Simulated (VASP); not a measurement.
# Si3Bi2Te2 (R-3m) in VASP: notebook, part 2 of 2

VASP 6.6.1.

## 4. Single point, PBE

This run uses another cell than the first one, of 26.20 Å³/atom.

INCAR reads:

```
ALGO     = Normal         # electronic algorithm
EDIFF    = 1E-6           # SCF threshold, eV
ENCUT    = 500            # plane-wave cutoff, eV
GGA      = PE             # functional
GGA_COMPAT= F            
ISIF     = 2              # what is computed and relaxed
ISMEAR   = 0              # smearing method
LASPH    = T              # aspherical terms in the spheres
LCHARG   = T              # write CHGCAR
LELF     = T              # ELF
LREAL    = F              # projectors in reciprocal space
LVHAR    = T            
LWAVE    = F              # write WAVECAR
NBANDS   = 36             # bands
NELM     = 120            # most SCF steps
PREC     = Accurate       # precision mode
SIGMA    = 0.2            # smearing width, eV
```

KPOINTS reads:

```
k-points
0
Gamma
  3 3 3
```

POSCAR reads:

```
Si3Bi2Te2
1.0
    3.1267953527      1.8052561386      5.4155491563
   -3.1267953527      1.8052561386      5.4155491563
    0.0000000000     -3.6105122771      5.4155491563
Si Bi Te
3 2 2
Direct
    0.5000000000      0.0000000000      0.0000000000
    0.0000000000      0.5000000000      0.0000000000
    0.0000000000      0.0000000000      0.5000000000
    0.6971349474      0.6971349474      0.6971349474
    0.3028650526      0.3028650526      0.3028650526
    0.0000000000      0.0000000000      0.0000000000
    0.5000000000      0.5000000000      0.5000000000
```

Potentials or basis: VASP PAW PBE potentials, release 64 (Si, Bi_d, Te).

The run is started by

```sh
> cat potpaw_PBE.64/Si/POTCAR potpaw_PBE.64/Bi_d/POTCAR potpaw_PBE.64/Te/POTCAR > POTCAR
> mpirun -np 1 vasp_std > vasp.out
```

OUTCAR:

```text
EDIFF = 1E-6
   ENCUT = 500
   GGA = PE
   ISIF = 2
   ISMEAR = 0
   LASPH = T
   LREAL = F
   NELM = 120
   PREC = Accurate

 ion  position               nearest neighbor table
   1  0.500  0.000  0.000-   4 2.86   5 2.86   3 3.13   7 3.13   7 3.13   3 3.13   2 3.13   2 3.13
                             6 3.25   6 3.25
   2  0.000  0.500  0.000-   4 2.86   5 2.86   3 3.13   7 3.13   3 3.13   7 3.13   1 3.13   1 3.13
                             6 3.25   6 3.25
   3  0.000  0.000  0.500-   4 2.86   5 2.86   1 3.13   2 3.13   2 3.13   1 3.13   7 3.13   7 3.13
                             6 3.25   6 3.25
   4  0.697  0.697  0.697-   1 2.86   2 2.86   3 2.86   7 3.20   6 3.64   6 3.64   6 3.64   5 3.74
                             5 3.74   5 3.74
   5  0.303  0.303  0.303-   1 2.86   2 2.86   3 2.86   7 3.20   6 3.64   6 3.64   6 3.64   4 3.74
                             4 3.74   4 3.74
   6  0.000  0.000  0.000-   3 3.25   3 3.25   1 3.25   2 3.25   2 3.25   1 3.25   4 3.64   5 3.64
                             4 3.64   5 3.64   4 3.64   5 3.64
   7  0.500  0.500  0.500-   1 3.13   2 3.13   1 3.13   2 3.13   3 3.13   3 3.13   4 3.20   5 3.20

  LATTYP: Found a trigonal (rhomboedric) cell.
 ALAT       =     6.5087611393
 COS(alpha) =     0.5384356652
[... 179 lines left out ...]
 k-point     1 :       0.0000    0.0000    0.0000
  band No.  band energies     occupation
      1     -15.8339      2.00000
      2     -15.8339      2.00000
      3     -15.8224      2.00000
      4     -15.8182      2.00000
      5     -15.8182      2.00000
      6     -15.8093      2.00000
[... 223 lines left out ...]
     35      10.3596      0.00000
     36      10.6593      0.00000

------------------------ aborting loop because EDIFF is reached ----------------------------------------

  FORCE on cell =-STRESS in cart. coord.  units (eV):
  Direction    XX          YY          ZZ          XY          YZ          ZX
  --------------------------------------------------------------------------------------
  -------------------------------------------------------------------------------------
  Total       -0.4975178     -0.4975178     -0.6227507      0.0000000     -0.0000000      0.0000000
  in kB       -4.3459746     -4.3459746     -5.4399229      0.0000000     -0.0000000      0.0000000
  external PRESSURE =      -4.7106240 kB  Pullay stress =       0.0000000 kB

 VOLUME and BASIS-vectors are now :
 -----------------------------------------------------------------------------
  energy-cutoff  :      500.00
  volume of cell :      183.41
      direct lattice vectors                 reciprocal lattice vectors
     3.126795353  1.805256139  5.415549156     0.159908131  0.092323002  0.061551160
    -3.126795353  1.805256139  5.415549156    -0.159908131  0.092323002  0.061551160
     0.000000000 -3.610512277  5.415549156     0.000000000 -0.184646005  0.061551160

 POSITION                                       TOTAL-FORCE (eV/Angst)
 -----------------------------------------------------------------------------------
      1.56340      0.90263      2.70777        -0.000000     -0.000000      0.000000
     -1.56340      0.90263      2.70777         0.000000     -0.000000      0.000000
      0.00000     -1.80526      2.70777        -0.000000     -0.000000      0.000000
      0.00000      0.00000     11.32611        -0.000000     -0.000000     -0.018136
      0.00000      0.00000      4.92054        -0.000000      0.000000      0.018136
      0.00000      0.00000      0.00000        -0.000000     -0.000000      0.000000
      0.00000      0.00000      8.12332        -0.000000      0.000000      0.000000
 -----------------------------------------------------------------------------------
    total drift:                                0.000000     -0.000000      0.000000

  FREE ENERGIE OF THE ION-ELECTRON SYSTEM (eV)
  ---------------------------------------------------
  free  energy   TOTEN  =       -26.7906569037 eV

  energy  without entropy=      -26.7031200353  energy(sigma->0) =      -26.74688847
```

OSZICAR:

```text
N       E                     dE             d eps       ncg     rms          rms(c)
DAV:   1     0.442844841893E+03    0.44284E+03   -0.23514E+04   432   0.141E+03
DAV:   2     0.186831379360E+02   -0.42416E+03   -0.41281E+03   464   0.358E+02
DAV:   3    -0.249358264658E+02   -0.43619E+02   -0.42478E+02   536   0.126E+02
DAV:   4    -0.269717031504E+02   -0.20359E+01   -0.20045E+01   552   0.285E+01
DAV:   5    -0.270600277075E+02   -0.88325E-01   -0.88243E-01   620   0.600E+00    0.878E+00
DAV:   6    -0.268078466067E+02    0.25218E+00   -0.10093E+00   508   0.421E+00    0.465E+00
DAV:   7    -0.267933995057E+02    0.14447E-01   -0.17322E-01   528   0.161E+00    0.277E+00
DAV:   8    -0.267910427410E+02    0.23568E-02   -0.31203E-02   476   0.751E-01    0.421E-01
DAV:   9    -0.267907091546E+02    0.33359E-03   -0.51196E-03   544   0.348E-01    0.236E-01
DAV:  10    -0.267906676425E+02    0.41512E-04   -0.74664E-04   556   0.175E-01    0.843E-02
DAV:  11    -0.267906612103E+02    0.64322E-05   -0.14270E-04   512   0.600E-02    0.393E-02
DAV:  12    -0.267906568476E+02    0.43627E-05   -0.24768E-05   492   0.253E-02    0.317E-03
DAV:  13    -0.267906569037E+02   -0.56095E-07   -0.31594E-06   416   0.104E-02
   1 F= -.26790657E+02 E0= -.26746888E+02  d E =-.875369E-01
```

stdout:

```text
POSCAR found type information on POSCAR SiBiTe
 POSCAR found :  3 types and       7 ions
 scaLAPACK will be used
 LDA part: xc-table for (Slater+PW92), standard interpolation
 POSCAR, INCAR and KPOINTS ok, starting setup
 FFT: planning ... GRIDC
 FFT: planning ... GRID_SOFT
 FFT: planning ... GRID
 WAVECAR not read
 entering main loop
```

Run time: 62 s. Hardware: 1 thread of Intel Xeon Platinum 8488C (Sapphire Rapids), shared host; peak memory 0.32 GiB.

Results:

| Item | Value |
| --- | --- |
| Free energy | -26.7907 eV |
| Pressure | -0.5 GPa |
| Largest force | 0.018 eV/Å |
| Band gap on the k mesh | zero (bands 27 and 28 overlap by 0.66 eV) |

Forces on the atoms (eV/Å):
```
Si   0.000  0.000  0.000
Si   0.000  0.000  0.000
Si   0.000  0.000  0.000
Bi   0.000  0.000 -0.018
Bi   0.000  0.000  0.018
Te   0.000  0.000  0.000
Te   0.000  0.000  0.000
```

Stress tensor (GPa, compression positive):
```
-0.43  0.00  0.00
 0.00 -0.43  0.00
 0.00  0.00 -0.54
```

Caveat: the k points lie up to 0.41 Å⁻¹ apart, too coarse for converged energies and pressures of a metal; spin-orbit coupling is left out, which moves the levels of the heavy elements.

## 5. Single point, PBE

This run uses another cell than the first one, of 25.32 Å³/atom.

INCAR reads:

```
ALGO = Normal ; EDIFF = 1E-6
ENCUT = 500 ; GGA = PE
GGA_COMPAT = F ; ISIF = 2
ISMEAR = 0 ; LASPH = T
LCHARG = F ; LREAL = F
LWAVE = F ; NBANDS = 36
NELM = 120 ; PREC = Accurate
SIGMA = 0.2
```

KPOINTS reads:

```
k-points
0
Gamma
  5 5 5
```

POSCAR reads:

```
Si3Bi2Te2
1.0
    1.9637867640      1.1337928169     13.2677443855
   -1.9637867640      1.1337928169     13.2677443855
    0.0000000000     -2.2675856337     13.2677443855
Si Bi Te
3 2 2
Direct
    0.0000000000      0.0000000000      0.0000000000
    0.1544184266      0.1544184266      0.1544184266
    0.8455815734      0.8455815734      0.8455815734
    0.5632498468      0.5632498468      0.5632498468
    0.4367501532      0.4367501532      0.4367501532
    0.7079182082      0.7079182082      0.7079182082
    0.2920817918      0.2920817918      0.2920817918
```

The run is started by

```sh
> cat potpaw_PBE.64/Si/POTCAR potpaw_PBE.64/Bi_d/POTCAR potpaw_PBE.64/Te/POTCAR > POTCAR
> mpirun -np 1 vasp_std > vasp.out
```

Run time: 25 min. Hardware: 1 thread of Intel Xeon Platinum 8488C (Sapphire Rapids), shared host; peak memory 1.6 GiB.

It converged, with:

```yaml
Free_energy: -28.9762 eV
Pressure: -0.1 GPa
Largest_force: 0.074 eV/Å
Band_gap_on_the_k_mesh: zero (bands 27 and 28 overlap by 1.19 eV)
```

Forces on the atoms (eV/Å):
```
Si   0.000  0.000  0.000
Si   0.000  0.000 -0.025
Si   0.000  0.000  0.025
Bi   0.000  0.000 -0.074
Bi   0.000  0.000  0.074
Te   0.000  0.000 -0.044
Te   0.000  0.000  0.044
```

Stress tensor (GPa, compression positive):
```
-0.23  0.00  0.00
 0.00 -0.23  0.00
 0.00  0.00  0.22
```

Levels at points of the mesh, in eV from the Fermi level:
| k point | band 23 | band 24 | band 25 | band 26 | band 27 | band 28 | band 29 | band 30 | band 31 | band 32 |
| --- | --- | --- | --- | --- | --- | --- | --- | --- | --- | --- |
| (0.00, 0.00, 0.00) | -0.88 | -0.88 | -0.72 | 0.72 | 0.72 | 1.32 | 1.45 | 1.87 | 1.87 | 2.14 |

Caveat: the k points lie up to 0.37 Å⁻¹ apart, too coarse for converged energies and pressures of a metal; spin-orbit coupling is left out, which moves the levels of the heavy elements.

## 6. Summary

| cell | k mesh | gap on the mesh (eV) | pressure (GPa) | largest force (eV/Å) |
| --- | --- | --- | --- | --- |
| a = 6.530 Å, angles 56.0°, 7 atoms, atomic positions A | 3 × 3 × 3 | none | -0.3 | 0.01 |
| a = 6.525 Å, angles 55.9°, 7 atoms, atomic positions A | 3 × 3 × 3 | none | -0.1 | 0.01 |
| a = 6.509 Å, angles 57.4°, 7 atoms, atomic positions B | 3 × 3 × 3 | none | -0.5 | 0.02 |
| a = 13.460 Å, angles 16.8°, 7 atoms, atomic positions C | 5 × 5 × 5 | none | -0.1 | 0.07 |

Alike in all rows: task single point; level PBE; potentials or basis VASP PAW PBE potentials, release 64 (Si, Bi_d, Te); no spin polarisation; cutoff (eV) 500; smearing gaussian 0.2 eV.

Caveats: all runs use coarse meshes; spin-orbit coupling is left out, which moves the levels of the heavy elements.

Total energies depend on the potentials used, so only differences within one code and one set of settings carry meaning.
